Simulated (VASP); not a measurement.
# MnS (Rambergite) (P6_3mc) in VASP: further runs

Runs on MnS (Rambergite). Level: PBE. Tasks: single point.

Everything below comes from runs of VASP 6.6.1. Logs are shortened: lines on timing, memory, paths and dates and some standing lists are left out, and cuts for length are marked.

### Step 1. The cell of the first run

Symmetry: P6_3mc, No. 186, hexagonal system. Conventional cell: a = 3.480 Å, b = 3.480 Å, c = 6.033 Å, α = 90.00°, β = 90.00°, γ = 120.00°. Mn (site symmetry 3m) has 4 S at 2.17 to 2.20 Å within 2.9 Å. Within 2.9 Å of S (site symmetry 3m) lie 4 Mn at 2.17 to 2.20 Å.

### Step 2. Single point, PBE (volume scaled by 1.020)

Input file INCAR:

```
SYSTEM = MnS
ALGO = Normal ; EDIFF = 1E-7
ENCUT = 520 ; GGA = PE
ISIF = 2 ; ISMEAR = 0
LASPH = .TRUE. ; LCHARG = .FALSE.
LREAL = .FALSE. ; LWAVE = .FALSE.
NBANDS = 27 ; NELM = 80
PREC = Accurate ; SIGMA = 0.05
```

Input file KPOINTS:

```
k-points
0
G
  12 12 6
  0 0 0
```

Input file POSCAR:

```
MnS
1.0
    3.4800394201      0.0000000000      0.0000000000
   -1.7400197100      3.0138025440      0.0000000000
    0.0000000000      0.0000000000      6.0329516941
Mn S
2 2
Direct
    0.3333333333      0.6666666667      0.0098675978
    0.6666666667      0.3333333333      0.5098675978
    0.3333333333      0.6666666667      0.3751324022
    0.6666666667      0.3333333333      0.8751324022
```

Potentials or basis: VASP PAW PBE potentials, release 64 (Mn_pv, S).

Launch:

```
cat potpaw_PBE.64/Mn_pv/POTCAR potpaw_PBE.64/S/POTCAR > POTCAR
mpirun -np 1 vasp_std > vasp.out
```

OUTCAR:

```text
SYSTEM = MnS
   EDIFF = 1E-7
   ENCUT = 520
   GGA = PE
   ISIF = 2
   ISMEAR = 0
   LASPH = .TRUE.
   LREAL = .FALSE.
   NELM = 80
   PREC = Accurate

 ion  position               nearest neighbor table
   1  0.333  0.667  0.010-   4 2.17   4 2.17   4 2.17   3 2.20
   2  0.667  0.333  0.510-   3 2.17   3 2.17   3 2.17   4 2.20
   3  0.333  0.667  0.375-   2 2.17   2 2.17   2 2.17   1 2.20
   4  0.667  0.333  0.875-   1 2.17   1 2.17   1 2.17   2 2.20

  LATTYP: Found a hexagonal cell.
 ALAT       =     3.4800394201
 C/A-ratio  =     1.7335871712

  Lattice vectors:

 A1 = (   3.4800394201,   0.0000000000,   0.0000000000)
 A2 = (  -1.7400197100,   3.0138025440,   0.0000000000)
 A3 = (   0.0000000000,   0.0000000000,   6.0329516941)

Analysis of symmetry for initial positions (statically):
=====================================================================
 Subroutine PRICEL returns:
 Original cell was already a primitive cell.

 Routine SETGRP: Setting up the symmetry group for a
 hexagonal supercell.

 Subroutine GETGRP returns: Found 12 space group operations
 (whereof  6 operations were pure point group operations)
 out of a pool of 24 trial point group operations.

The static configuration has the point symmetry C_3v.
 The point group associated with its full space group is C_6v.

Analysis of symmetry for dynamics (positions and initial velocities):
=====================================================================
 Subroutine PRICEL returns:
 Original cell was already a primitive cell.

 Routine SETGRP: Setting up the symmetry group for a
 hexagonal supercell.

 Subroutine GETGRP returns: Found 12 space group operations
 (whereof  6 operations were pure point group operations)
 out of a pool of 24 trial point group operations.

The dynamic configuration has the point symmetry C_3v.
 The point group associated with its full space group is C_6v.

 Subroutine INISYM returns: Found 12 space group operations
 (whereof  6 operations are pure point group operations),
 and found     1 'primitive' translations

----------------------------------------------------------------------------------------

                                     Primitive cell

  volume of cell :      63.2745

  direct lattice vectors                    reciprocal lattice vectors
     3.480039420  0.000000000  0.000000000     0.287353067  0.165903370  0.000000000
    -1.740019710  3.013802544  0.000000000     0.000000000  0.331806741  0.000000000
     0.000000000  0.000000000  6.032951694     0.000000000  0.000000000  0.165756341

  length of vectors
     3.480039420  3.480039420  6.032951694     0.331806741  0.331806741  0.165756341

  position of ions in fractional coordinates (direct lattice)
     0.333333333  0.666666667  0.009867598
     0.666666667  0.333333333  0.509867598
     0.333333333  0.666666667  0.375132402
     0.666666667  0.333333333  0.875132402

  ion indices of the primitive-cell ions
   primitive index   ion index
                 1           1
                 2           2
                 3           3
                 4           4

----------------------------------------------------------------------------------------

 KPOINTS: k-points

Automatic generation of k-mesh.
 Grid dimensions read from file:
 generate k-points for:   12   12    6

 Generating k-lattice:

  Cartesian coordinates                     Fractional coordinates (reciprocal lattice)
     0.023946089  0.013825281  0.000000000     0.083333333  0.000000000  0.000000000
     0.000000000  0.027650562  0.000000000     0.000000000  0.083333333  0.000000000
     0.000000000  0.000000000  0.027626057     0.000000000  0.000000000  0.166666667

  Length of vectors
     0.027650562  0.027650562  0.027626057

  Shift w.r.t. Gamma in fractional coordinates (k-lattice)
     0.000000000  0.000000000  0.000000000

 Subroutine IBZKPT returns following result:
 ===========================================

 Found     76 irreducible k-points:

 Following reciprocal coordinates:
            Coordinates               Weight
  0.000000  0.000000  0.000000      1.000000
  0.083333  0.000000  0.000000      6.000000
  0.166667  0.000000  0.000000      6.000000
  0.250000  0.000000  0.000000      6.000000
  0.333333  0.000000  0.000000      6.000000
  0.416667  0.000000  0.000000      6.000000
[... 16 lines left out ...]
  0.250000  0.000000  0.166667     12.000000
  0.333333  0.000000  0.166667     12.000000
 [... further k-points ...]
   k-points           NKPTS =     76   k-points in BZ     NKDIM =     76   number of bands    NBANDS=     27
   number of dos      NEDOS =    301   number of ions     NIONS =      4
   total plane-waves  NPLWV =  37632
   dimension x,y,z NGX =    28 NGY =   28 NGZ =   48
   dimension x,y,z NGXF=    56 NGYF=   56 NGZF=   96
   ions per type =               2   2
   NGX,Y,Z   is equivalent  to a cutoff of  13.38, 13.38, 13.23 a.u.
   NGXF,Y,Z  is equivalent  to a cutoff of  26.75, 26.75, 26.45 a.u.
 SYSTEM =  MnS
   PREC   = accura    normal or accurate (medium, high low for compatibility)
   ISTART =      0    job   : 0-new  1-cont  2-samecut
   ICHARG =      2    charge: 1-file 2-atom 10-const
   ISPIN  =      1    spin polarized calculation?
   LNONCOLLINEAR =      F non collinear calculations
   LSORBIT =      F    spin-orbit coupling
   LASPH  =      T    aspherical Exc in radial PAW
   ENCUT  =  520.0 eV  38.22 Ry    6.18 a.u.   6.47  6.47 11.22*2*pi/ulx,y,z
   NELM   =     80;   NELMIN=  2; NELMDL= -5     # of ELM steps
   EDIFF  = 0.1E-06   stopping-criterion for ELM
   LREAL  =      F    real-space projection
   EDIFFG = 0.1E-05   stopping-criterion for IOM
   NSW    =      0    number of steps for IOM
   IBRION =     -1    ionic relax: 0-MD 1-quasi-New 2-CG
   NFREE  =      0    steps in history (QN), initial steepest desc. (CG)
   ISIF   =      2    stress and relaxation
   ISYM   =      2    0-nonsym 1-usesym 2-fastsym
   POTIM  = 0.5000    time-step for ionic-motion
   TEBEG  =    0.0;   TEEND  =   0.0 temperature during run
   PSTRESS=    0.0 pullay stress
   NELECT =      38.0000    total number of electrons
   NUPDOWN=      -1.0000    fix difference up-down
   EMIN   =  10.00;   EMAX   =-10.00  energy-range for DOS
   EFERMI =   0.00;   METHOD = LEGACY
   ISMEAR =     0;   SIGMA  =   0.05  broadening in eV -4-tet -1-fermi 0-gaus
   EFERMI_NEDOS =   21; number of points for ismear=-14 and -15
   IALGO  =     38    algorithm
   IMIX   =      4    mixing-type and parameters
     AMIX     =   0.40;   BMIX     =  1.00
     AMIX_MAG =   1.60;   BMIX_MAG =  1.00
  volume/ion in A,a.u.               =      15.82       106.75
  Fermi-wavevector in a.u.,A,eV,Ry     =   1.381210  2.610109 25.956399  1.907741
  Thomas-Fermi vector in A             =   2.506016
   LORBIT       =      0    0 simple, 1 ext, 2 COOP (PROOUT), +10 PAW based schemes
   GGA     = PE    functional components
   LHFCALC =     F    Hartree Fock is set to
   AEXX    =    0.0000 exact exchange contribution
   IVDW    =     0    specifies the selected vdW correction
   LEPSILON=     F    determine dielectric tensor
   LRPA    =     F    only Hartree local field effects (RPA)
 non-spin polarized calculation
 Gauss-broadening in eV      SIGMA  =   0.05
  energy-cutoff  :      520.00
  volume of cell :       63.27
 maximum number of plane-waves:      1734
 NGX is ok and might be reduce to    28
   NGX = 13   NGY = 13   NGZ = 23

 number of electron      38.0000017 magnetization

 Free energy of the ion-electron system (eV)
  ---------------------------------------------------
  ext. energy  EPLUGINS =         0.00000000
  ---------------------------------------------------
  free energy    TOTEN  =       -27.04059638 eV

  energy without entropy =      -27.03327374  energy(sigma->0) =      -27.03693506

 E-fermi :   6.9338     XC(G=0): -11.0138

 val. band max:        6.9337989881   @ k =   0.4167   0.1667   0.3333
 cond. band min:       6.9358606615   @ k =   0.3333   0.2500   0.5000
 fundamental gap:      0.0020616734
 Fermi energy:         6.9338268941

 k-point     1 :       0.0000    0.0000    0.0000
  band No.  band energies     occupation
      1     -40.8577      2.00000
      2     -40.8404      2.00000
      3     -40.7071      2.00000
      4     -40.7071      2.00000
      5     -40.7049      2.00000
      6     -40.7049      2.00000
[... 19 lines left out ...]
     26      12.7681      0.00000
     27      14.0768      0.00000

 k-point     2 :       0.0833    0.0000    0.0000
  band No.  band energies     occupation
      1     -40.8573      2.00000
      2     -40.8405      2.00000
      3     -40.7085      2.00000
      4     -40.7075      2.00000
      5     -40.7062      2.00000
      6     -40.7051      2.00000
[... 19 lines left out ...]
     26      13.0886      0.00000
     27      14.2547      0.00000

 k-point     3 :       0.1667    0.0000    0.0000
  band No.  band energies     occupation
      1     -40.8561      2.00000
      2     -40.8409      2.00000
      3     -40.7121      2.00000
      4     -40.7099      2.00000
      5     -40.7085      2.00000
      6     -40.7059      2.00000
[... 19 lines left out ...]
     26      13.6696      0.00000
     27      14.1025      0.00000

 k-point     4 :       0.2500    0.0000    0.0000
  band No.  band energies     occupation
      1     -40.8544      2.00000
      2     -40.8415      2.00000
      3     -40.7170      2.00000
      4     -40.7150      2.00000
      5     -40.7099      2.00000
      6     -40.7070      2.00000
[... 19 lines left out ...]
     26      13.3572      0.00000
     27      14.2708      0.00000
[... 516 lines left out ...]
      4     -40.7101      2.00000
      5     -40.7084      2.00000
      6     -40.7061      2.00000
[... 19 lines left out ...]
     26      13.6565      0.00000
     27      14.2162      0.00000

 k-point    23 :       0.2500    0.0000    0.1667
  band No.  band energies     occupation
      1     -40.8535      2.00000
      2     -40.8424      2.00000
      3     -40.7169      2.00000
      4     -40.7151      2.00000
      5     -40.7097      2.00000
      6     -40.7072      2.00000
[... 19 lines left out ...]
     26      13.5232      0.00000
     27      14.2937      0.00000

 k-point    24 :       0.3333    0.0000    0.1667
  band No.  band energies     occupation
      1     -40.8517      2.00000
      2     -40.8430      2.00000
      3     -40.7218      2.00000
      4     -40.7202      2.00000
      5     -40.7110      2.00000
      6     -40.7083      2.00000
[... 19 lines left out ...]
     26      13.1802      0.00000
     27      14.4363      0.00000

 [... further k-points ...]
[... 5 lines left out ...]
  --------------------------------------------------------------------------------------
  -------------------------------------------------------------------------------------
  Total       -0.9059240     -0.9059240     -0.9272620     -0.0000000      0.0000000      0.0000000
  in kB      -22.9389492    -22.9389493    -23.4792518     -0.0000000      0.0000000      0.0000000
  external PRESSURE =     -23.1190501 kB  Pullay stress =       0.0000000 kB

 VOLUME and BASIS-vectors are now :
 -----------------------------------------------------------------------------
  energy-cutoff  :      520.00
  volume of cell :       63.27
      direct lattice vectors                 reciprocal lattice vectors
     3.480039420  0.000000000  0.000000000     0.287353067  0.165903370  0.000000000
    -1.740019710  3.013802544  0.000000000     0.000000000  0.331806741  0.000000000
     0.000000000  0.000000000  6.032951694     0.000000000  0.000000000  0.165756341

 POSITION                                       TOTAL-FORCE (eV/Angst)
 -----------------------------------------------------------------------------------
     -0.00000      2.00920      0.05953         0.000000      0.000000      0.004817
      1.74002      1.00460      3.07601        -0.000000     -0.000000      0.004817
     -0.00000      2.00920      2.26316        -0.000000      0.000000     -0.004817
      1.74002      1.00460      5.27963         0.000000     -0.000000     -0.004817
 -----------------------------------------------------------------------------------
    total drift:                               -0.000001     -0.000001      0.000564

  FREE ENERGIE OF THE ION-ELECTRON SYSTEM (eV)
  ---------------------------------------------------
  free  energy   TOTEN  =       -27.0405963822 eV

  energy  without entropy=      -27.0332737387  energy(sigma->0) =      -27.03693506
```

Wall time 2.1 min (1 thread of Intel Xeon Platinum 8259CL at 2.50GHz (Skylake/Cascade Lake), shared host); peak memory 0.25 GiB.

Results:

- Free energy: -27.0406 eV
- Pressure: -2.3 GPa
- Largest force: 0.005 eV/Å
- Band gap on the k mesh: zero (band 19 reaches 7.92 eV, above the bottom of band 20 at 6.72 eV)

Forces in eV/Å, atoms in the order of the input:
```
Mn   0.000  0.000  0.005
Mn   0.000  0.000  0.005
S    0.000  0.000 -0.005
S    0.000  0.000 -0.005
```

Caveat: the run has no spin polarisation; semilocal functionals often make such compounds metallic where correlation or magnetic order opens a gap, which also shifts bond lengths. Spin polarisation is off, so any magnetic state and its effect on volume and gap are missing.

### Step 3. Single point, PBE (volume scaled by 1.040)

Input file INCAR:

```
PREC     = Accurate       # precision mode
ENCUT    = 520            # plane-wave cutoff, eV
EDIFF    = 1E-6           # SCF threshold, eV
ISMEAR   = 0              # smearing method
SIGMA    = 0.05           # smearing width, eV
LREAL    = False          # projectors in reciprocal space
LASPH    = True           # aspherical terms in the spheres
NELM     = 80             # most SCF steps
ALGO     = Normal         # electronic algorithm
ISIF     = 2              # what is computed and relaxed
LWAVE    = False          # write WAVECAR
LCHARG   = True           # write CHGCAR
GGA      = PE             # functional
LELF     = True           # ELF
LVHAR    = True         
NBANDS   = 27             # bands
```

Input file KPOINTS:

```
Automatic mesh
0
Gamma
  12 12 6
```

Input file POSCAR:

```
MnS
1.0
    3.5104855115      0.0000000000      0.0000000000
   -1.7552427557      3.0401696326      0.0000000000
    0.0000000000      0.0000000000      6.0450092875
Mn S
2 2
Direct
    0.3333333333      0.6666666667      0.0091256492
    0.6666666667      0.3333333333      0.5091256492
    0.3333333333      0.6666666667      0.3758743508
    0.6666666667      0.3333333333      0.8758743508
```

Potentials or basis: VASP PAW PBE potentials, release 64 (Mn_pv, S).

Launch:

```
cat potpaw_PBE.64/Mn_pv/POTCAR potpaw_PBE.64/S/POTCAR > POTCAR
mpirun -np 1 vasp_std > vasp.out
```

Wall time 98 s (1 thread of Intel Xeon Platinum 8259CL at 2.50GHz (Skylake/Cascade Lake), shared host); peak memory 0.24 GiB.

It converged, with:

| Quantity | Value |
| --- | --- |
| Free energy | -27.0147 eV |
| Pressure | -4.4 GPa |
| Largest force | 0.005 eV/Å |
| Band gap on the k mesh | zero (band 19 reaches 7.72 eV, above the bottom of band 20 at 6.51 eV) |

Forces on the atoms (eV/Å):
```
Mn   0.000  0.000  0.005
Mn   0.000  0.000  0.005
S    0.000  0.000 -0.005
S    0.000  0.000 -0.005
```

Levels at points of the mesh, in eV from the Fermi level:
| k point | band 16 | band 17 | band 18 | band 19 | band 20 | band 21 | band 22 | band 23 |
| --- | --- | --- | --- | --- | --- | --- | --- | --- |
| (0.00, 0.00, 0.00) | -0.92 | -0.41 | -0.40 | -0.40 | 1.93 | 1.93 | 3.06 | 3.43 |
| (0.50, 0.00, 0.00) | -1.23 | -0.28 | -0.21 | -0.19 | -0.04 | 0.29 | 0.40 | 1.52 |
| (0.00, 0.00, 0.50) | -0.61 | -0.61 | -0.61 | 0.99 | 0.99 | 2.56 | 2.56 | 2.56 |
| (0.50, 0.00, 0.50) | -0.75 | -0.26 | -0.26 | -0.22 | -0.22 | 0.81 | 0.81 | 1.16 |

Caveat: the run has no spin polarisation; semilocal functionals often make such compounds metallic where correlation or magnetic order opens a gap, which also shifts bond lengths. Spin polarisation is off, so any magnetic state and its effect on volume and gap are missing.

(Part 1 of 2 ends here.)
